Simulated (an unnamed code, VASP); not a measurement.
**Two plane-wave programs on TePb**

```
Pb Te
1.0
     5.50376    0.00000    0.00000
    -2.75188    4.76640    0.00000
     0.00000    0.00000   13.07767
Pb Te
4 4
Cartesian
  0.0000 0.0000 -0.3388
  0.0000 3.1776 2.9792
  0.0000 0.0000 6.2000
  2.7519 1.5888 9.5181
  0.0000 0.0000 2.7643
  0.0000 3.1776 6.0382
  0.0000 0.0000 9.3032
  2.7519 1.5888 12.5771
```

Alike in both runs: task single point; functional PBE; k mesh 6 × 6 × 2; no spin polarisation.

|  | VASP | unnamed code |
| --- | --- | --- |
| version | VASP 6.6.1 | unnamed code |
| potentials or method | VASP PAW PBE potentials, release 64 (Pb_d, Te) | plane waves, PAW |
| plane-wave cutoff (eV) | 500 | 420 |
| occupations | gaussian, width 0.01 eV | fixed |
| valence electrons in the cell | 80 | 120 |

```csv
,VASP,unnamed code,unnamed code less VASP
gap on the k mesh at the Fermi level (eV),1.24,1.24,-0.001
pressure (GPa),0.6,0.6,+0.02
"traceless stress, the component that is largest in VASP (GPa)",0.24,0.22,-0.015
rms of the force components (eV/Å),0.028,0.027,-0.0015
```

Atom by atom the forces differ by 0.002 eV/Å (rms over components). VASP's potentials hold 80 valence electrons a cell and the unnamed code's 120, so a difference there can come from the potentials and not from the codes.

Neither program's run includes spin-orbit coupling.

How long it took:

- unnamed code: 23 s of wall time on 2 threads of an Arm Neoverse V1, started by `dft run input.yaml --threads 2 --pin off --max-ram 3686MiB --backend cpu --events-out ev --progress --plain --runs-dir out`.

Each time is that of a single run on a shared host, so it is rough. A time includes anything else that the run computed. The unnamed code was a development build.
